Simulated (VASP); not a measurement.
Wanted: the native input for a VASP 6.6.1 run.

```
Task                   : single point
Functional             : PBE
Potentials or basis    : VASP PAW PBE potentials, release 64 (Pb_d, Se)
Cutoff                 : 520 eV
k mesh                 : 3 × 3 × 4
Occupations            : gaussian, width 0.1 eV
Spin                   : no spin polarisation
Dipole correction      : no
Further INCAR settings : ALGO = Normal; EDIFF = 1e-06; NBANDS = 58
```

The structure of Pb3Se lies in POSCAR:

```
Pb3Se
1.0
    8.6374597297      0.0000000000      0.0000000000
   -4.3187298648      7.4802595501      0.0000000000
    0.0000000000      0.0000000000      5.3882241043
Pb Se
6 2
Direct
    0.4131259019      0.2065629510      0.5000000000
    0.7934370490      0.2065629510      0.5000000000
    0.2065629510      0.4131259019      0.5000000000
    0.7934370490      0.5868740981      0.5000000000
    0.2065629510      0.7934370490      0.5000000000
    0.5868740981      0.7934370490      0.5000000000
    0.0000000000      0.0000000000      0.2502730795
    0.0000000000      0.0000000000      0.7497269205
```

The cell was generated, and may not be a known phase.

These files were run (other wordings do the same):

INCAR

```
PREC = Accurate ; ENCUT = 520
EDIFF = 1E-6 ; ISMEAR = 0
SIGMA = 0.1 ; LREAL = False
LASPH = True ; NELM = 80
ALGO = Normal ; ISIF = 2
LWAVE = False ; LCHARG = False
GGA = PE ; NBANDS = 58
```

KPOINTS

```
regular mesh
0
Gamma
  3 3 4
```

Potentials or basis: VASP PAW PBE potentials, release 64 (Pb_d, Se).

Run with:

```bash
$ cat potpaw_PBE.64/Pb_d/POTCAR potpaw_PBE.64/Se/POTCAR > POTCAR
$ mpirun -np 1 vasp_std > vasp.out
```

It gave:

```yaml
Pressure: 0.0 GPa
Largest_force: 0.018 eV/Å
Band_gap_on_the_k_mesh: zero (bands 48 and 49 overlap by 1.15 eV)
```

Caveat: spin-orbit coupling is left out, which moves the levels of the heavy elements.

It took 5.4 min on 1 thread of Intel(R) Xeon(R) 6975P-C (Granite Rapids), on a shared host, peak memory 0.46 GiB.
